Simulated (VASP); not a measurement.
The system is Be6Ge.

```
Be Ge
1.0
     3.88645    0.00000    0.00000
     0.00000    3.88645    0.00000
     0.00000    0.00000    3.88645
Be Ge
6 1
Cartesian
  3.1026 1.9432 1.9432
  0.7838 1.9432 1.9432
  1.9432 1.9432 3.1026
  1.9432 1.9432 0.7838
  1.9432 0.7838 1.9432
  1.9432 3.1026 1.9432
  0.0000 0.0000 0.0000
```

The cell was generated, and may not be a known phase.

```yaml
Program: VASP 6.6.1
Task: relaxation of cell and atoms
Functional: PBE
Potentials_or_basis: VASP PAW PBE potentials, release 64 (Be, Ge_d)
Cutoff: 600 eV
k_mesh: 4 × 4 × 4
Occupations: gaussian, width 0.1 eV
Spin: no spin polarisation
```

At the start: pressure 96.2 GPa; volume 8.39 Å³/atom.

Problem. Where does the relaxation end?

Solution. Over 9 steps the energy falls by 1513.3 meV/atom and the volume is 16.72 Å³/atom (+99.4 %); space group Pm-3m (No. 221, to 0.1 Å) before and after.

The path:
| step | energy change (eV) | largest force (eV/Å) | pressure (GPa) | volume (Å³) |
| --- | --- | --- | --- | --- |
| 1 | 0.0000 | 4.7944 | 96.19 | 58.70 |
| 2 | -0.7591 | 15.6522 | 16.20 | 112.71 |
| 3 | -5.3326 | 8.4083 | 33.66 | 78.95 |
| 4 | -10.4054 | 0.1910 | -3.62 | 131.79 |
| 5 | -10.5821 | 0.2907 | -0.49 | 118.68 |
| 6 | -10.5819 | 0.2424 | -0.76 | 119.58 |
| 7 | -10.5921 | 0.1057 | -0.17 | 117.87 |
| 8 | -10.5933 | 0.0461 | 0.08 | 117.15 |
| 9 | -10.5933 | 0.0392 | 0.12 | 117.07 |

Final structure:
```
Be Ge
1.0
     4.89199    0.00000    0.00000
     0.00000    4.89199    0.00000
     0.00000    0.00000    4.89199
Be Ge
6 1
Direct
  0.80301 0.50000 0.50000
  0.19699 0.50000 0.50000
  0.50000 0.50000 0.80301
  0.50000 0.50000 0.19699
  0.50000 0.19699 0.50000
  0.50000 0.80301 0.50000
  0.00000 0.00000 0.00000
```

Caveat: the k points lie up to 0.32 Å⁻¹ apart in the final cell, too coarse for converged energies and pressures of a metal; the volume moved by over 15 % at a fixed basis, so the end points are rough.

The PBE cell relaxation behind this (7 atoms in its input) needed 2.3 min on one MPI rank of Intel Xeon 8481C. Launch command: `mpirun -np 1 vasp_std > vasp.out`. The host was shared with other jobs, which can slow a run.
